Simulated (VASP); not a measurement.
BN: dielectric tensor with r2SCAN

The system is BN.

```
B N
1.0
     2.64571    0.00000    0.00000
    -1.32285    2.29125    0.00000
     0.00000    0.00000    4.37613
B N
2 2
Cartesian
  0.0000 1.5275 -0.0015
  1.3229 0.7638 2.1866
  0.0000 1.5275 1.6425
  1.3229 0.7638 3.8306
```

This cell differs from its parent crystal: strain +4.0%.

```json
{
  "Program": "VASP 6.6.1",
  "Task": "dielectric tensor",
  "Functional": "r2SCAN",
  "Potentials or basis": "VASP PAW PBE potentials, release 64 (B, N)",
  "Cutoff": "580 eV",
  "k mesh": "9 × 9 × 6",
  "Occupations": "gaussian, width 0.01 eV",
  "Spin": "no spin polarisation",
  "Dipole correction": "no",
  "Second try": "timeout",
  "Further INCAR settings": "ALGO = Normal; EDIFF = 1e-08"
}
```

The band gap on the k mesh is 5.91 eV (least direct gap 8.34 eV). The electronic dielectric tensor (diagonal) is 4.57, 4.57, 4.77 and the born charges (mean of the diagonal) is B +2.04; N -2.04 e.

Levels at points of the mesh, in eV from the valence-band top:
| k point | band 4 | band 5 | band 6 | band 7 | band 8 | band 9 | band 10 | band 11 | band 12 |
| --- | --- | --- | --- | --- | --- | --- | --- | --- | --- |
| (0.00, 0.00, 0.00) | -1.95 | -1.95 | -0.16 | 0.00 | 0.00 | 8.45 | 8.60 | 8.60 | 8.78 |
| (0.00, 0.00, 0.50) | -5.44 | -1.07 | -1.07 | -1.07 | -1.07 | 9.10 | 9.10 | 10.06 | 10.06 |

Electronic dielectric tensor:
```
4.57 0.00 0.00
0.00 4.57 0.00
0.00 0.00 4.77
```

Born effective charge tensors (e):
atom 1, B
```
2.00 0.00 0.00
0.00 2.00 0.00
0.00 0.00 2.11
```
atom 2, B
```
2.00 0.00 0.00
0.00 2.00 0.00
0.00 0.00 2.11
```
atom 3, N
```
-2.00  0.00  0.00
 0.00 -2.00  0.00
 0.00  0.00 -2.11
```
atom 4, N
```
-2.00  0.00  0.00
 0.00 -2.00  0.00
 0.00  0.00 -2.11
```

Dipole moments of the cell (e·Å, modulo the quantum): ionic 0.000, 0.000, 12.040; electronic 0.000, 0.000, -0.050

Run time: 9.6 min on 8 MPI ranks on AMD EPYC 7R43 64-Core Processor (Zen 3), with other jobs on the host, peak memory 0.45 GiB a rank.

Caveat: the cell differs from its parent crystal (strain +4.0%); the structure was generated, so it needn't be the stable form of BN. A k mesh can miss the band edges.
